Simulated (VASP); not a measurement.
## Y: single point with PBEsol

The system is Y.

```xyz
2
Lattice="3.8548 0.0000 0.0000 -1.9274 3.3383 0.0000 0.0000 0.0000 5.1572" Properties=species:S:1:pos:R:3 pbc="T T T"
Y     0.0000    2.2256    1.2893
Y     1.9274    1.1128    3.8679
```

This cell differs from its parent crystal: ratio of the length along z to the lengths across it x 0.85, volume and fractional coordinates fixed.

```json
{
 "Program": "VASP 6.6.1",
 "Task": "single point",
 "Functional": "PBEsol",
 "Potentials or basis": "VASP PAW PBE potentials, release 64 (Y_sv)",
 "Cutoff": "520 eV",
 "k mesh": "18 × 18 × 10",
 "Occupations": "gaussian, width 0.15 eV",
 "Spin": "no spin polarisation",
 "Dipole correction": "no",
 "Further INCAR settings": "ALGO = Fast; EDIFF = 1e-06; NBANDS = 18"
}
```

```yaml
Pressure: -2.1 GPa
Band_gap_on_the_k_mesh: zero (bands 11 and 12 overlap by 2.13 eV)
```

Stress tensor (GPa, compression positive):
```
-4.79  0.00  0.00
 0.00 -4.79  0.00
 0.00  0.00  3.15
```

Levels at points of the mesh, in eV from the Fermi level:
```tsv
k point	band 9	band 10	band 11	band 12	band 13	band 14
(0.00, 0.00, 0.00)	-4.60	-1.65	1.47	1.47	1.99	1.99
(0.50, 0.00, 0.00)	-1.81	-1.20	-0.47	-0.46	0.85	2.08
(0.00, 0.00, 0.50)	-2.84	-2.84	1.11	1.11	1.11	1.11
(0.50, 0.00, 0.50)	-1.53	-1.53	0.35	0.35	1.53	1.53
```

It took 7.5 min on 1 thread of AMD EPYC 7R43 64-Core Processor (Zen 3), with other jobs on the host, peak memory 0.35 GiB.

Caveat: the stress differs along the axes, from -5 to 3 GPa; the PAW data sets were made with another functional, which shifts forces and pressure a little.
